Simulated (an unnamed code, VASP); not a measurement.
# In: VASP beside the unnamed code

File INCAR:

```
SYSTEM = In
PREC = Accurate
ENCUT = 520
EDIFF = 1E-7
ISMEAR = -1
SIGMA = 0.1
LREAL = .FALSE.
LASPH = .TRUE.
NELM = 80
ALGO = Normal
ISIF = 2
LWAVE = .FALSE.
LCHARG = .TRUE.
GGA = B5
ALDAX = 1.0
AGGAX = 1.0
AGGAC = 1.0
ALDAC = 0.0
LELF = .TRUE.
LVHAR = .TRUE.
NBANDS = 26
```

KPOINTS

```
regular mesh
0
G
  8 8 10
  0 0 0
```

File POSCAR:

```
In
1.0
    5.6598969527      0.0000000000      0.0000000000
   -2.8299484764      4.9016145438      0.0000000000
    0.0000000000      0.0000000000      3.5411585911
In
3
Direct
    0.0000000000      0.0000000000      0.0000000000
    0.3333333333      0.6666666667      0.5000000000
    0.6666666667      0.3333333333      0.5000000000
```

Input for the unnamed code:

```yaml
crystal:
  lattice:
    - [5.6598969527, 0.0, 0.0]
    - [-2.8299484764, 4.9016145438, 0.0]
    - [0.0, 0.0, 3.5411585911]
  atoms:
    - { symbol: In, position: [0.0, 0.0, 0.0] }
    - { symbol: In, position: [0.3333333333, 0.6666666667, 0.5] }
    - { symbol: In, position: [0.6666666667, 0.3333333333, 0.5] }
hamiltonian:
  xc: blyp
  pseudopotentials:
    kind: paw
    paw:
      In: "pseudopotentials/In.paw"
basis:
  ecutwfc: 420
  fft_grid_basis: typed
kpoints:
  mp_grid: { grid: [8, 8, 10], shift: [0, 0, 0] }
magnetization:
  spin_polarized: false
scf:
  occupations: { method: fermi_dirac, width: 0.1 }
  lower_state_search: "off"
output:
  stress: true
```

Alike in both runs: task single point; functional BLYP; k mesh 8 × 8 × 10; occupations fermi-dirac, width 0.1 eV; no spin polarisation.

```csv
,VASP,unnamed code
version,VASP 6.6.1,unnamed code
potentials or method,"VASP PAW PBE potentials, release 64 (In_d)","plane waves (420 eV) with PAW, scalar-relativistic"
plane-wave cutoff (eV),520,420
valence electrons in the cell,39,39
```

```csv
,VASP,unnamed code,unnamed code less VASP
pressure (GPa),-0.6,-0.6,+0.04
"traceless stress, the component that is largest in VASP (GPa)",-0.13,-0.13,0.000
```

VASP's potentials were made for PBE, not for BLYP.

How long it took:

- unnamed code: 3.6 s of wall time on 2 threads of an Arm Neoverse V2.

Each time is that of a single run on a shared host, so it is rough. A run may also have computed things that aren't shown. The unnamed code was a development build.
